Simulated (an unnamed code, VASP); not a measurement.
**One calculation of Ag, two programs**

```
Ag
1.0
    -1.65565    1.65565    1.65565
     1.65565   -1.65565    1.65565
     3.31131    3.31131    0.00000
Ag
2
Direct
  0.04271 0.95729 0.00000
  0.45729 0.54271 0.50000
```

Change from the starting cell: mode 1 (-25.7 1/cm) frozen in, largest displacement -0.200 Å.

Alike in both runs: task single point; functional r2SCAN; k mesh 18 × 18 × 10; occupations gaussian, width 0.15 eV; no spin polarisation.

```csv
,VASP,unnamed code
version,VASP 6.6.1,unnamed code
potentials or method,"VASP PAW PBE potentials, release 64 (Ag)","scalar-relativistic, plane waves, PAW"
plane-wave cutoff (eV),520,500
valence electrons in the cell,22,38
```

VASP gave:

| Item | Value |
| --- | --- |
| gap on the k mesh at the Fermi level (eV) | none |
| pressure (GPa) | -3.5 |
| traceless stress, the component that is largest in VASP (GPa) | -0.75 |

Question: What did the unnamed code give for the same quantities?

Answer: gap on the k mesh at the Fermi level (eV): none; pressure (GPa): -3.6; traceless stress, the component that is largest in VASP (GPa): -0.74.

VASP's potentials were made for PBE, not for r2SCAN. A gap of «none» marks a metal or a gap that the smearing closes. The functional is the same, so the differences come from potentials, cutoffs and numerics. VASP's potentials hold 22 valence electrons a cell and the unnamed code's 38, so a difference there can come from the potentials and not from the codes.

Run times:

- unnamed code: 20 s of wall time on 2 threads of an Arm Neoverse V2, started by `dft run input.yaml --threads 2 --pin off --max-ram 5120MiB --backend cpu --events-out ev --progress --plain --runs-dir out`.

Each time is that of a single run on a shared host, so it is rough. A time includes anything else that the run computed. The unnamed code was a development build. These times show the scale of the cost.
